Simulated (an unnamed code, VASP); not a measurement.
## Pb: VASP beside the unnamed code

```xyz
2
Lattice="1.7163 -2.9725 0.0000 1.7163 2.9725 0.0000 0.0000 0.0000 5.6412" Properties=species:S:1:pos:R:3 pbc="T T T"
Pb    1.7163   -1.9823    1.4103
Pb    1.7163    1.9823    4.2309
```

Alike in both runs: task relaxation of cell and atoms; functional PBE; k mesh 15 × 15 × 8; occupations gaussian, width 0.1 eV; no spin polarisation.

|  | VASP | unnamed code |
| --- | --- | --- |
| version | VASP 6.6.1 | unnamed code |
| potentials or method | VASP PAW PBE potentials, release 64 (Pb_d) | scalar-relativistic, plane waves, PAW |
| plane-wave cutoff (eV) | 600 | 420 |
| valence electrons in the cell | 28 | 28 |

|  | VASP | unnamed code | unnamed code less VASP |
| --- | --- | --- | --- |
| gap on the k mesh at the Fermi level, each at its own relaxed structure (eV) | none | none | - |
| relaxed volume (Å³/atom) | 31.79 | 31.83 | +0.041 |
| relaxed length of the cell vector where the two differ most in proportion (Å) | 5.841 | 5.846 | +0.0045 |

A gap of «none» marks a metal or a gap that the smearing closes.

Spin-orbit coupling is off throughout.
